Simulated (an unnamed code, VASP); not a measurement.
# Ti in VASP and in the unnamed code

```
Ti
1.0
    -2.00053   -2.00053    0.00000
     2.00053   -2.00053    0.00000
    -0.33342   -0.33342   12.40320
Ti
6
Direct
  0.85215 0.00000 0.88709
  0.48656 0.50000 0.08063
  0.95968 0.00000 0.24192
  0.43280 0.50000 0.40321
  0.90592 0.00000 0.56450
  0.37903 0.50000 0.72580
```

Alike in both runs: task single point; functional LDA; k mesh 15 × 15 × 4; occupations gaussian, width 0.15 eV; no spin polarisation.

```csv
,VASP,unnamed code
version,VASP 6.6.1,unnamed code
potentials or method,"VASP PAW LDA potentials, release 64 (Ti_sv)","scalar-relativistic, plane waves, PAW"
plane-wave cutoff (eV),500,520
valence electrons in the cell,72,72
```

The unnamed code gave:

```
gap on the k mesh at the Fermi level (eV)                     : none
pressure (GPa)                                                : -2.8
traceless stress, the component that is largest in VASP (GPa) : 1.07
rms of the force components (eV/Å)                            : 0.112
```

Question: What did VASP give for the same quantities?

Answer: gap on the k mesh at the Fermi level (eV): none; pressure (GPa): -3.0; traceless stress, the component that is largest in VASP (GPa): 1.06; rms of the force components (eV/Å): 0.111.

LDA's correlation is that of Perdew and Zunger in VASP and of Perdew and Wang (1992) in the unnamed code. Atom by atom the forces differ by 0.001 eV/Å (rms over components). A gap of «none» marks a metal or a gap that the smearing closes.

How long it took:

|  | VASP | unnamed code |
| --- | --- | --- |
| wall time | not given | 36 s |
| run on | 1 core | 2 threads |
| processor | Intel Xeon 8259CL | Intel Xeon Platinum 8259CL (Skylake/Cascade Lake) |
| launch command | `mpirun -np 1 vasp_std > vasp.out` | `dft run input.yaml --threads 2 --pin off --max-ram 4096MiB --backend cpu --events-out ev --progress --plain --runs-dir out` |

Each time is that of a single run on a host shared with other jobs, which can slow it. A time includes anything else that the run computed. The unnamed code was a development build. These times show the scale of the cost.
